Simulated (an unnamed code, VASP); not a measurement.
BiPt3: VASP beside the unnamed code

```
Bi Pt
1.0
     4.25324    0.02633   -0.03359
     0.02633    4.19078   -0.01819
    -0.03359   -0.01819    4.15844
Bi Pt
1 3
Direct
  0.93000 0.99324 0.96017
  0.00161 0.48435 0.50187
  0.53104 0.00870 0.50465
  0.52125 0.52256 0.02322
```

Alike in both runs: task single point; functional PBE; dispersion D4; k mesh 4 × 4 × 4; no spin polarisation.

|  | VASP | unnamed code |
| --- | --- | --- |
| version | VASP 6.6.1 | unnamed code |
| potentials or method | VASP PAW PBE potentials, release 64 (Bi_d, Pt), cutoff 520 eV | plane waves, PAW |
| occupations | methfessel-paxton of order 1, width 0.05 eV | cold, width 0.05 eV |
| valence electrons in the cell | 45 | 69 |

```tsv
	VASP	unnamed code	unnamed code less VASP
pressure (GPa)	-0.3	-0.2	+0.06
traceless stress, the component that is largest in VASP (GPa)	4.07	4.04	-0.034
rms of the force components (eV/Å)	1.309	1.294	-0.0158
```

Atom by atom the forces differ by 0.017 eV/Å (rms over components). VASP's potentials hold 45 valence electrons a cell and the unnamed code's 69, so a difference there can come from the potentials and not from the codes. The unnamed code's warnings: stress scf threshold loose.

The k mesh is coarse, so the values compare programs but aren't converged. Neither program's run includes spin-orbit coupling.
